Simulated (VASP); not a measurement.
Here is a VASP 6.6.1 calculation.

File INCAR:

```
SYSTEM = CsAuF3
PREC = Accurate ; ENCUT = 600
EDIFF = 1E-6 ; ISMEAR = -1
SIGMA = 0.05 ; LREAL = .FALSE.
LASPH = .TRUE. ; NELM = 120
ALGO = Normal ; ISIF = 2
LWAVE = .FALSE. ; LCHARG = .FALSE.
NBANDS = 28 ; GGA_COMPAT = .FALSE.
```

KPOINTS

```
regular mesh
0
G
  4 4 4
  0 0 0
```

File POSCAR:

```
CsAuF3
1.0
    4.3883355658      0.0000000000      0.0000000000
    0.0000000000      4.3883355658      0.0000000000
    0.0000000000      0.0000000000      4.3883355658
Cs Au F
1 1 3
Direct
    0.0000000000      0.0000000000      0.0000000000
    0.5000000000      0.5000000000      0.5000000000
    0.5000000000      0.5000000000      0.0000000000
    0.0000000000      0.5000000000      0.5000000000
    0.5000000000      0.0000000000      0.5000000000
```

Potentials or basis: VASP PAW LDA potentials, release 64 (Cs_sv, Au, F).

The run is started by

```console
$ cat potpaw_LDA.64/Cs_sv/POTCAR potpaw_LDA.64/Au/POTCAR potpaw_LDA.64/F/POTCAR > POTCAR
$ mpirun -np 1 vasp_std > vasp.out
```

Q: Estimate the band gap on the k mesh.

A: Zero (an odd number of electrons rules out a gap without spin polarisation).

Q: Estimate the pressure.

A: 0.2 GPa.

Caveat: spin-orbit coupling is left out, which moves the levels of the heavy elements; an odd number of electrons without spin polarisation forces a metal; a magnetic or distorted state may lie lower.

Run time: the LDA single point behind this (5 atoms in its input) took 30 s (wall time) on one MPI rank of Intel Xeon 8481C. The host was shared, so the time is rough.
